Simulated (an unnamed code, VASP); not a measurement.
**Two plane-wave programs on BN**

```
B N
1.0
     2.55394    0.00000    0.00000
    -1.27697    2.21178    0.00000
     0.00000    0.00000    4.22685
B N
2 2
Direct
  0.66667 0.33333 0.97607
  0.33333 0.66667 0.49972
  0.66667 0.33333 0.62528
  0.33333 0.66667 0.12528
```

Alike in both runs: task single point; functional r2SCAN; k mesh 12 × 12 × 6; occupations gaussian, width 0.05 eV; no spin polarisation.

```csv
,VASP,unnamed code
version,VASP 6.6.1,unnamed code
potentials or method,"VASP PAW PBE potentials, release 64 (B_h, N_h)","scalar-relativistic, plane waves, PAW"
plane-wave cutoff (eV),1460,500
valence electrons in the cell,16,16
```

|  | VASP | unnamed code | unnamed code less VASP |
| --- | --- | --- | --- |
| gap on the k mesh at the Fermi level (eV) | 4.75 | 4.77 | +0.016 |
| least direct gap on the mesh (eV) | 8.33 | 8.34 | +0.007 |
| pressure (GPa) | -3.9 | -3.4 | +0.46 |
| traceless stress, the component that is largest in VASP (GPa) | 0.65 | 0.61 | -0.035 |
| rms of the force components (eV/Å) | 1.374 | 1.374 | -0.0007 |

VASP's potentials were made for PBE, not for r2SCAN. Atom by atom the forces differ by 0.001 eV/Å (rms over components).

Time and hardware:

|  | VASP | unnamed code |
| --- | --- | --- |
| wall time | not given | 12 s |
| run on | 1 core | 2 threads |
| processor | AMD EPYC 7R43 (Zen 3) | Intel Xeon at 2.5 GHz (Skylake/Cascade Lake) |
| launch command | `mpirun -np 1 vasp_std > vasp.out` | `dft run input.yaml --threads 2 --pin off --max-ram 5120MiB --backend cpu --events-out ev --progress --plain --runs-dir out` |

Each run was timed once on a host shared with other jobs, which can slow it. A run may also have computed things that aren't shown. The unnamed code was a development build. These times show the scale of the cost.
